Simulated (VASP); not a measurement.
# Nb (a cell with a defect) in VASP: single point with PBE

Aim: the single point of Nb (a cell with a defect) with PBE.

All numbers are computed with VASP 6.6.1; they aren't measurements. Logs are shortened: lines on timing, memory, paths and dates and some standing lists are left out, and cuts for length are marked.

**1. The cell of the first run**

The cell holds a defect, 17 atoms: a = 6.600 Å, b = 6.600 Å, c = 6.600 Å, α = 90.00°, β = 90.00°, γ = 90.00°.

**2. Single point, PBE**

File INCAR:

```
SYSTEM = Nb
PREC     = Accurate       ! precision mode
ENCUT    = 520            ! plane-wave cutoff, eV
EDIFF    = 1E-7           ! SCF threshold, eV
ISMEAR   = -1             ! smearing method
SIGMA    = 0.15           ! smearing width, eV
LREAL    = Auto         
LASPH    = .True.         ! aspherical terms in the spheres
NELM     = 100            ! most SCF steps
ALGO     = Normal         ! electronic algorithm
ISIF     = 2              ! what is computed and relaxed
LWAVE    = .False.        ! write WAVECAR
LCHARG   = .False.        ! write CHGCAR
GGA      = PE             ! functional
NBANDS   = 124            ! bands
```

File KPOINTS:

```
regular mesh
0
Gamma
  2 2 2
  0 0 0
```

File POSCAR:

```
Nb
1.0
    6.6000000000      0.0000000000      0.0000000000
    0.0000000000      6.6000000000      0.0000000000
    0.0000000000      0.0000000000      6.6000000000
Nb
17
Direct
   -0.0002735467      0.0079145504      0.0152414030
    0.4997268328      0.0066385183      0.0143952707
   -0.0006504228      0.5073097867      0.0139597056
   -0.0004844821      0.0076456683      0.5143906459
    0.2934284823      0.2189810346      0.2264226689
    0.4998095440      0.5078731916      0.0141443621
    0.4997027138      0.0073049185      0.5146300856
    0.7234965206      0.2405656907      0.2474597465
    0.0417122548      0.3900740005      0.3962934473
    0.2505777458      0.7519622185      0.2704944057
    0.2512264993      0.2637377143      0.7589375782
    0.4991579851      0.5081195018      0.5141511321
    0.7483654607      0.7514660274      0.2700551053
    0.7477734598      0.2632343394      0.7581725108
    0.2746629091      0.7751419130      0.7818527640
    0.7080799134      0.7959569771      0.8017607373
   -0.0419591698      0.6233444489      0.6301756309
```

Potentials or basis: VASP PAW PBE potentials, release 64 (Nb_sv).

The run is started by

```bash
> cat potpaw_PBE.64/Nb_sv/POTCAR > POTCAR
> mpirun -np 1 vasp_std > vasp.out
```

OUTCAR:

```text
SYSTEM = Nb
   PREC = Accurate
   ENCUT = 520
   EDIFF = 1E-7
   ISMEAR = -1
   LREAL = Auto
   LASPH = .True.
   NELM = 100
   ISIF = 2
   GGA = PE

 ion  position               nearest neighbor table
   1  1.000  0.008  0.015-   5 2.76  16 2.77  15 2.83   8 2.83  10 2.90  13 2.91  11 2.91  14 2.91

   2  0.500  0.007  0.014-   5 2.40  16 2.41  15 2.63   8 2.63  13 2.89  10 2.90  14 2.90  11 2.90

   3  0.999  0.507  0.014-   9 2.65  17 2.66  11 2.86  13 2.86  14 2.86  10 2.87  15 2.96   8 2.96
                            16 3.05
   4  1.000  0.008  0.514-   9 2.66  17 2.66  10 2.86  14 2.86  13 2.86  11 2.87  15 2.96   8 2.96
                            16 3.04
   5  0.293  0.219  0.226-   9 2.30   2 2.40   7 2.72   6 2.73   1 2.76   8 2.85  12 3.02
   6  0.500  0.508  0.014-   5 2.73  16 2.73   8 2.77  15 2.77  11 2.85  13 2.85  14 2.85  10 2.86

   7  0.500  0.007  0.515-   5 2.72  16 2.73   8 2.77  15 2.77  14 2.85  10 2.85  13 2.85  11 2.86

   8  0.723  0.241  0.247-   9 2.52   2 2.63   7 2.77   6 2.77   1 2.83   5 2.85  12 2.90   4 2.96
                             3 2.96
   9  0.042  0.390  0.396-  17 2.25   5 2.30   8 2.52   3 2.65   4 2.66  10 2.88  11 2.89
  10  0.251  0.752  0.270-  12 2.80   7 2.85   6 2.86   4 2.86   3 2.87   9 2.88   2 2.90   1 2.90

  11  0.251  0.264  0.759-  12 2.81   6 2.85   7 2.86   3 2.86   4 2.87   9 2.89   2 2.90   1 2.91

  12  0.499  0.508  0.514-  10 2.80  13 2.81  11 2.81  14 2.81   8 2.90  15 2.90   5 3.02  16 3.02

  13  0.748  0.751  0.270-  12 2.81   6 2.85   7 2.85   3 2.86   4 2.86  17 2.88   2 2.89   1 2.91

  14  0.748  0.263  0.758-  12 2.81   7 2.85   6 2.85   4 2.86   3 2.86  17 2.88   2 2.90   1 2.91

  15  0.275  0.775  0.782-  17 2.52   2 2.63   7 2.77   6 2.77   1 2.83  16 2.87  12 2.90   4 2.96
                             3 2.96
  16  0.708  0.796  0.802-  17 2.30   2 2.41   7 2.73   6 2.73   1 2.77  15 2.87  12 3.02   4 3.04
                             3 3.05
  17  0.958  0.623  0.630-   9 2.25  16 2.30  15 2.52   3 2.66   4 2.66  13 2.88  14 2.88

  LATTYP: Found a simple cubic cell.
 ALAT       =     6.6000000000

  Lattice vectors:

 A1 = (   6.6000000000,   0.0000000000,   0.0000000000)
 A2 = (   0.0000000000,   6.6000000000,   0.0000000000)
 A3 = (   0.0000000000,   0.0000000000,   6.6000000000)

Analysis of symmetry for initial positions (statically):
=====================================================================
 Subroutine PRICEL returns:
 Original cell was already a primitive cell.

 Routine SETGRP: Setting up the symmetry group for a
 simple cubic supercell.

 Subroutine GETGRP returns: Found  1 space group operations
 (whereof  1 operations were pure point group operations)
 out of a pool of 48 trial point group operations.

The static configuration has the point symmetry C_1 .

Analysis of symmetry for dynamics (positions and initial velocities):
=====================================================================
 Subroutine PRICEL returns:
 Original cell was already a primitive cell.

 Routine SETGRP: Setting up the symmetry group for a
 simple cubic supercell.

 Subroutine GETGRP returns: Found  1 space group operations
 (whereof  1 operations were pure point group operations)
 out of a pool of 48 trial point group operations.

The dynamic configuration has the point symmetry C_1 .

 Subroutine INISYM returns: Found  1 space group operations
 (whereof  1 operations are pure point group operations),
 and found     1 'primitive' translations

----------------------------------------------------------------------------------------

                                     Primitive cell

  volume of cell :     287.4960

  direct lattice vectors                    reciprocal lattice vectors
     6.600000000  0.000000000  0.000000000     0.151515152  0.000000000  0.000000000
     0.000000000  6.600000000  0.000000000     0.000000000  0.151515152  0.000000000
     0.000000000  0.000000000  6.600000000     0.000000000  0.000000000  0.151515152

  length of vectors
     6.600000000  6.600000000  6.600000000     0.151515152  0.151515152  0.151515152

  position of ions in fractional coordinates (direct lattice)
     0.999726453  0.007914550  0.015241403
     0.499726833  0.006638518  0.014395271
     0.999349577  0.507309787  0.013959706
     0.999515518  0.007645668  0.514390646
     0.293428482  0.218981035  0.226422669
     0.499809544  0.507873192  0.014144362
[... 9 lines left out ...]
     0.708079913  0.795956977  0.801760737
     0.958040830  0.623344449  0.630175631

  ion indices of the primitive-cell ions
   primitive index   ion index
                 1           1
                 2           2
                 3           3
                 4           4
                 5           5
                 6           6
[... 9 lines left out ...]
                16          16
                17          17

----------------------------------------------------------------------------------------

 KPOINTS: regular mesh

Automatic generation of k-mesh.
 Grid dimensions read from file:
 generate k-points for:    2    2    2

 Generating k-lattice:

  Cartesian coordinates                     Fractional coordinates (reciprocal lattice)
     0.075757576  0.000000000  0.000000000     0.500000000  0.000000000  0.000000000
     0.000000000  0.075757576  0.000000000     0.000000000  0.500000000  0.000000000
     0.000000000  0.000000000  0.075757576     0.000000000  0.000000000  0.500000000

  Length of vectors
     0.075757576  0.075757576  0.075757576

  Shift w.r.t. Gamma in fractional coordinates (k-lattice)
     0.000000000  0.000000000  0.000000000

 Subroutine IBZKPT returns following result:
 ===========================================

 Found      8 irreducible k-points:

 Following reciprocal coordinates:
            Coordinates               Weight
  0.000000  0.000000  0.000000      1.000000
  0.500000  0.000000  0.000000      1.000000
  0.000000  0.500000  0.000000      1.000000
  0.000000  0.000000  0.500000      1.000000
  0.500000  0.500000  0.000000      1.000000
  0.000000  0.500000  0.500000      1.000000
  0.500000  0.000000  0.500000      1.000000
  0.500000  0.500000  0.500000      1.000000
   k-points           NKPTS =      8   k-points in BZ     NKDIM =      8   number of bands    NBANDS=    124
   number of dos      NEDOS =    301   number of ions     NIONS =     17
   total plane-waves  NPLWV = 125000
   dimension x,y,z NGX =    50 NGY =   50 NGZ =   50
   dimension x,y,z NGXF=   100 NGYF=  100 NGZF=  100
   ions per type =              17
   NGX,Y,Z   is equivalent  to a cutoff of  12.59, 12.59, 12.59 a.u.
   NGXF,Y,Z  is equivalent  to a cutoff of  25.19, 25.19, 25.19 a.u.
 SYSTEM =  Nb
   PREC   = accura    normal or accurate (medium, high low for compatibility)
   ISTART =      0    job   : 0-new  1-cont  2-samecut
   ICHARG =      2    charge: 1-file 2-atom 10-const
   ISPIN  =      1    spin polarized calculation?
   LNONCOLLINEAR =      F non collinear calculations
   LSORBIT =      F    spin-orbit coupling
   LASPH  =      T    aspherical Exc in radial PAW
   ENCUT  =  520.0 eV  38.22 Ry    6.18 a.u.  12.27 12.27 12.27*2*pi/ulx,y,z
   NELM   =    100;   NELMIN=  2; NELMDL= -5     # of ELM steps
   EDIFF  = 0.1E-06   stopping-criterion for ELM
   LREAL  =      T    real-space projection
   EDIFFG = 0.1E-05   stopping-criterion for IOM
   NSW    =      0    number of steps for IOM
   IBRION =     -1    ionic relax: 0-MD 1-quasi-New 2-CG
   NFREE  =      0    steps in history (QN), initial steepest desc. (CG)
   ISIF   =      2    stress and relaxation
   ISYM   =      2    0-nonsym 1-usesym 2-fastsym
   POTIM  = 0.5000    time-step for ionic-motion
   TEBEG  =    0.0;   TEEND  =   0.0 temperature during run
   PSTRESS=    0.0 pullay stress
   NELECT =     221.0000    total number of electrons
   NUPDOWN=      -1.0000    fix difference up-down
   EMIN   =  10.00;   EMAX   =-10.00  energy-range for DOS
   EFERMI =   0.00;   METHOD = LEGACY
   ISMEAR =    -1;   SIGMA  =   0.15  broadening in eV -4-tet -1-fermi 0-gaus
   EFERMI_NEDOS =   21; number of points for ismear=-14 and -15
   IALGO  =     38    algorithm
   IMIX   =      4    mixing-type and parameters
     AMIX     =   0.40;   BMIX     =  1.00
     AMIX_MAG =   1.60;   BMIX_MAG =  1.00
  volume/ion in A,a.u.               =      16.91       114.12
  Fermi-wavevector in a.u.,A,eV,Ry     =   1.499668  2.833961 30.599539  2.249003
  Thomas-Fermi vector in A             =   2.611268
   LORBIT       =      0    0 simple, 1 ext, 2 COOP (PROOUT), +10 PAW based schemes
   GGA     = PE    functional components
   LHFCALC =     F    Hartree Fock is set to
   AEXX    =    0.0000 exact exchange contribution
   IVDW    =     0    specifies the selected vdW correction
   LEPSILON=     F    determine dielectric tensor
   LRPA    =     F    only Hartree local field effects (RPA)
 non-spin polarized calculation
  energy-cutoff  :      520.00
  volume of cell :      287.50
 maximum number of plane-waves:      7809
 NGX is ok and might be reduce to    50

 number of electron     221.0000006 magnetization

 Free energy of the ion-electron system (eV)
  ---------------------------------------------------
  ext. energy  EPLUGINS =         0.00000000
  ---------------------------------------------------
  free energy    TOTEN  =      -168.10488408 eV

  energy without entropy =     -166.88252765  energy(sigma->0) =     -167.49370587

 E-fermi :  12.2585     XC(G=0): -12.7968

 val. band max:       12.2575529398   @ k =   0.5000   0.0000   0.5000
 cond. band min:      12.2634878664   @ k =   0.5000   0.5000   0.0000
 fundamental gap:      0.0059349266
 Fermi energy:        12.2584577826

 k-point     1 :       0.0000    0.0000    0.0000
  band No.  band energies     occupation
      1     -42.4572      2.00000
      2     -42.1842      2.00000
      3     -42.1343      2.00000
      4     -42.1132      2.00000
      5     -42.1095      2.00000
      6     -42.0924      2.00000
[... 989 lines left out ...]
    121      14.1667      0.00001
    122      14.1904      0.00001
 [bands above 122 left out]

------------------------ aborting loop because EDIFF is reached ----------------------------------------

  FORCE on cell =-STRESS in cart. coord.  units (eV):
  Direction    XX          YY          ZZ          XY          YZ          ZX
  --------------------------------------------------------------------------------------
  -------------------------------------------------------------------------------------
  Total       36.1913903     36.0168754     35.9586771     -4.5825909      7.4277818     -4.5676837
  in kB      201.6898498    200.7173012    200.3929700    -25.5381751     41.3940494    -25.4550996
  external PRESSURE =     200.9333737 kB  Pullay stress =       0.0000000 kB

 VOLUME and BASIS-vectors are now :
 -----------------------------------------------------------------------------
  energy-cutoff  :      520.00
  volume of cell :      287.50
      direct lattice vectors                 reciprocal lattice vectors
     6.600000000  0.000000000  0.000000000     0.151515152  0.000000000  0.000000000
     0.000000000  6.600000000  0.000000000     0.000000000  0.151515152  0.000000000
     0.000000000  0.000000000  6.600000000     0.000000000  0.000000000  0.151515152

 POSITION                                       TOTAL-FORCE (eV/Angst)
 -----------------------------------------------------------------------------------
      6.59819      0.05224      0.10059         0.003474      0.029738     -0.007737
      3.29820      0.04381      0.09501         0.011197      0.023364     -0.028793
      6.59571      3.34824      0.09213         0.010624      0.013539     -0.008595
      6.59680      0.05046      3.39498         0.006236     -0.012545      0.022402
      1.93663      1.44527      1.49439        -0.036551      0.002645     -0.017558
      3.29874      3.35196      0.09335        -0.013567      0.001419     -0.014101
[... 9 lines left out ...]
      4.67333      5.25332      5.29162        -0.000536     -0.026540      0.021010
      6.32307      4.11407      4.15916         0.003385     -0.009993     -0.003427
 -----------------------------------------------------------------------------------
    total drift:                               -0.000824      0.001216     -0.000141

  FREE ENERGIE OF THE ION-ELECTRON SYSTEM (eV)
  ---------------------------------------------------
  free  energy   TOTEN  =      -168.1048840807 eV

  energy  without entropy=     -166.8825276503  energy(sigma->0) =     -167.49370587
```

It took 11 min on 1 thread of Intel Xeon Platinum 8559C (Emerald Rapids), shared host; peak memory 0.44 GiB.

Results:

```
Free energy            : -168.1049 eV
Pressure               : 20.1 GPa
Largest force          : 0.041 eV/Å
Band gap on the k mesh : zero (an odd number of electrons rules out a gap without spin polarisation)
```

Forces in eV/Å, atoms in the order of the input:
```
Nb   0.003  0.030 -0.008
Nb   0.011  0.023 -0.029
Nb   0.011  0.014 -0.009
Nb   0.006 -0.013  0.022
Nb  -0.037  0.003 -0.018
Nb  -0.014  0.001 -0.014
Nb  -0.010  0.009  0.008
Nb  -0.033 -0.007 -0.012
Nb   0.007  0.014  0.026
Nb   0.016  0.013  0.002
Nb  -0.022  0.001  0.008
Nb   0.007 -0.017  0.033
Nb  -0.004 -0.005 -0.016
Nb   0.031 -0.008  0.001
Nb   0.023 -0.022 -0.013
Nb  -0.001 -0.027  0.021
Nb   0.003 -0.010 -0.003
```

Levels at points of the mesh, in eV from the Fermi level:
| k point | band 107 | band 108 | band 109 | band 110 | band 111 | band 112 | band 113 | band 114 |
| --- | --- | --- | --- | --- | --- | --- | --- | --- |
| (0.00, 0.00, 0.00) | 0.01 | 0.02 | 0.20 | 0.27 | 0.34 | 0.56 | 0.68 | 0.83 |
| (0.50, 0.00, 0.00) | -0.12 | -0.08 | 0.12 | 0.18 | 0.28 | 0.34 | 0.45 | 0.47 |
| (0.00, 0.50, 0.00) | -0.22 | -0.19 | -0.12 | 0.02 | 0.14 | 0.25 | 0.31 | 0.51 |
| (0.00, 0.00, 0.50) | -0.22 | -0.19 | -0.12 | 0.02 | 0.14 | 0.25 | 0.31 | 0.52 |
| (0.50, 0.50, 0.00) | -0.51 | -0.47 | -0.35 | -0.27 | -0.25 | -0.06 | 0.01 | 0.16 |
| (0.00, 0.50, 0.50) | -0.55 | -0.48 | -0.47 | -0.44 | -0.16 | -0.14 | -0.07 | 0.19 |
| (0.50, 0.00, 0.50) | -0.51 | -0.47 | -0.35 | -0.28 | -0.25 | -0.06 | 0.00 | 0.16 |
| (0.50, 0.50, 0.50) | -1.29 | -1.23 | -1.21 | -1.13 | -0.97 | -0.93 | -0.85 | -0.63 |

Caveat: the k points lie up to 0.48 Å⁻¹ apart, too coarse for converged energies and pressures of a metal.
